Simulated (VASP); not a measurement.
Here is a VASP 6.6.1 calculation.

INCAR

```
  PREC = Accurate
  ENCUT = 500
  EDIFF = 1E-6
  ISMEAR = 0
  SIGMA = 0.2
  LREAL = False
  LASPH = True
  NELM = 120
  ALGO = Normal
  ISIF = 2
  LWAVE = False
  LCHARG = False
  GGA = PE
  NBANDS = 26
  GGA_COMPAT = False
```

The input KPOINTS:

```
Automatic mesh
0
Gamma
  4 4 3
```

The input POSCAR:

```
ZnSe4
1.0
    4.8926087492      0.0000000027      0.0000000000
   -2.4463043769      4.2371234662      0.0000000000
    0.0000000000      0.0000000000      5.8540991032
Zn Se
1 4
Direct
    0.0000000000      0.0000000000      0.2930077888
    0.3333333333      0.6666666667      0.2768282368
    0.6666666667      0.3333333333      0.2768282368
    0.3333333333      0.6666666667      0.7833245338
    0.6666666667      0.3333333333      0.7833245338
```

Potentials or basis: VASP PAW PBE potentials, release 64 (Zn, Se).

Launch:

```console
$ cat potpaw_PBE.64/Zn/POTCAR potpaw_PBE.64/Se/POTCAR > POTCAR
$ mpirun -np 1 vasp_std > vasp.out
```

Problem. What does it give for the band gap on the k mesh?

Solution. Zero (bands 18 and 19 overlap by 2.15 eV).

Problem. Estimate the pressure.

Solution. -0.3 GPa.

Problem. What does it give for the largest force?

Solution. 0.049 eV/Å.

Forces on the atoms (eV/Å):
```
Zn   0.000  0.000 -0.044
Se   0.000  0.000  0.049
Se   0.000  0.000  0.049
Se   0.000  0.000 -0.027
Se   0.000  0.000 -0.027
```

Caveat: the k points lie up to 0.37 Å⁻¹ apart, too coarse for converged energies and pressures of a metal.

The PBE single point behind this (5 atoms in its input) needed 20 s (wall time) on one MPI rank of Intel Xeon 8481C. The host was shared with other jobs, which can slow a run.
